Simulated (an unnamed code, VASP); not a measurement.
# Si4N in VASP and in the unnamed code

```
Si N
1.0
    -2.53378    2.28235    3.77929
     2.53378   -2.28235    3.77929
     2.53378    2.28235   -3.77929
Si N
4 1
Direct
  0.27655 0.27655 0.00000
  0.72345 0.72345 0.00000
  0.34241 0.84241 0.50000
  0.65759 0.15759 0.50000
  0.50000 0.50000 0.00000
```

Alike in both runs: functional PBE; k mesh 6 × 6 × 6; occupations gaussian, width 0.1 eV; no spin polarisation.

The unnamed code relaxed the structure, and its values are those at the end. VASP's run is a single point on that final structure, the one shown.

|  | VASP | unnamed code |
| --- | --- | --- |
| version | VASP 6.6.1 | unnamed code |
| potentials or method | VASP PAW PBE potentials, release 64 (Si, N) | scalar-relativistic, plane waves, PAW |
| plane-wave cutoff (eV) | 520 | 420 |
| valence electrons in the cell | 21 | 21 |

VASP gave:

```
gap on the k mesh at the Fermi level (eV) : none
pressure (GPa)                            : -0.1
rms of the force components (eV/Å)        : 0.014
```

Task: Estimate the unnamed code's values.

Result: gap on the k mesh at the Fermi level (eV): none; pressure (GPa): 0.0; rms of the force components (eV/Å): 0.012.

A gap of «none» marks a metal or a gap that the smearing closes.

How long it took:

- unnamed code: 112 s of wall time on 1 thread of an Arm Neoverse N1, started by `dft run input.yaml --threads 1 --pin off --max-ram 2560MiB --backend cpu --events-out ev --progress --plain --runs-dir out`.

Each run was timed once on a shared host, so it is rough. The unnamed code's time covers its whole relaxation, of 15 steps. The unnamed code was a development build. These times show the scale of the cost.
